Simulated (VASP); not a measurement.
## BaTiO3: single point with r2SCAN

Crystal: BaTiO3.

```
Ba Ti O
1.0
     3.95558    0.00000    0.00000
     0.00000    3.95558    0.00000
     0.00000    0.00000    4.04559
Ba Ti O
1 1 3
Direct
  0.50000 0.50000 0.57467
  0.00000 0.00000 0.07846
  0.00000 0.50000 0.06985
  0.50000 0.00000 0.06985
  0.00000 0.00000 0.56717
```

This cell differs from its parent crystal: atoms moved along the polar distortion.

| Property | Result |
| --- | --- |
| Program | VASP 6.6.1 |
| Task | single point |
| Functional | r2SCAN |
| Potentials or basis | VASP PAW PBE potentials, release 64 (Ba_sv, Ti_sv, O) |
| Cutoff | 660 eV |
| k mesh | 8 × 8 × 8 |
| Occupations | gaussian, width 0.01 eV |
| Spin | no spin polarisation |

```
Pressure               : 3.3 GPa
Largest force          : 0.166 eV/Å
Band gap on the k mesh : 2.16 eV (least direct gap 2.35 eV)
```

Forces on the atoms (eV/Å):
```
Ba   0.000  0.000 -0.026
Ti   0.000  0.000  0.166
O    0.000  0.000 -0.006
O    0.000  0.000 -0.006
O    0.000  0.000 -0.129
```

Stress tensor (GPa, compression positive):
```
4.78 0.00 0.00
0.00 4.78 0.00
0.00 0.00 0.33
```

Levels at points of the mesh, in eV from the valence-band top:
```csv
k point,band 17,band 18,band 19,band 20,band 21,band 22,band 23,band 24
"(0.00, 0.00, 0.00)",-1.16,-0.22,-0.19,-0.19,2.16,2.16,2.17,4.18
"(0.50, 0.00, 0.00)",-1.96,-1.89,-0.83,-0.79,2.32,3.96,3.96,4.22
"(0.50, 0.50, 0.00)",-1.81,-0.80,-0.80,-0.08,3.97,3.97,4.44,5.03
"(0.00, 0.00, 0.50)",-1.72,-1.72,-0.76,-0.76,2.31,3.78,3.78,4.34
"(0.50, 0.00, 0.50)",-1.81,-0.99,-0.98,-0.16,3.79,3.97,4.32,5.25
"(0.50, 0.50, 0.50)",-2.39,-0.06,-0.06,0.00,4.57,4.57,4.68,7.39
```

Run time: 18 min on 1 thread of Oxide Virtual Turin-like Processor, with other jobs on the host, peak memory 0.32 GiB.

Caveat: the cell differs from its parent crystal (atoms moved along the polar distortion); the cell stands under pressure; the PAW data sets were made with another functional, which shifts forces and pressure a little; spin-orbit coupling is left out, which moves the levels of the heavy elements. A k mesh can miss the band edges.
